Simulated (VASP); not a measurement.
Input of a VASP 6.6.1 run:

Contents of INCAR:

```
  ALGO = Normal
  EDIFF = 1E-6
  ENCUT = 600
  GGA = PE
  GGA_COMPAT = False
  ISIF = 2
  ISMEAR = 0
  LASPH = True
  LCHARG = False
  LREAL = False
  LWAVE = False
  NBANDS = 23
  NELM = 120
  PREC = Accurate
  SIGMA = 0.01
```

Contents of KPOINTS:

```
k-points
0
Gamma
  8 8 8
```

The input POSCAR:

```
MgO2
1.0
   -2.1901111168      2.1901111168      2.6895569532
    2.1901111168     -2.1901111168      2.6895569532
    2.1901111168      2.1901111168     -2.6895569532
Mg O
2 4
Direct
    0.2500000000      0.2500000000      0.0000000000
    0.7500000000      0.7500000000      0.0000000000
    0.1197949079      0.6197949079      0.7395898158
    0.6197949079      0.8802050921      0.5000000000
    0.8802050921      0.3802050921      0.2604101842
    0.3802050921      0.1197949079      0.5000000000
```

Potentials or basis: VASP PAW PBE potentials, release 64 (Mg, O).

Launch:

```bash
$ cat potpaw_PBE.64/Mg/POTCAR potpaw_PBE.64/O/POTCAR > POTCAR
$ mpirun -np 1 vasp_std > vasp.out
```

Estimate the pressure.

5.4 GPa.

Predict the band gap on the k mesh.

2.86 eV (least direct gap 3.74 eV).

Predict the largest force.

0.318 eV/Å.

Stress tensor (GPa, compression positive):
```
5.84 0.00 0.00
0.00 5.84 0.00
0.00 0.00 4.54
```

Caveat: the cell stands under pressure. A k mesh can miss the band edges.

The PBE single point behind this (6 atoms in its input) took 80 s (wall time) on one MPI rank of Intel Xeon 8481C. The host was shared, so the time is rough.
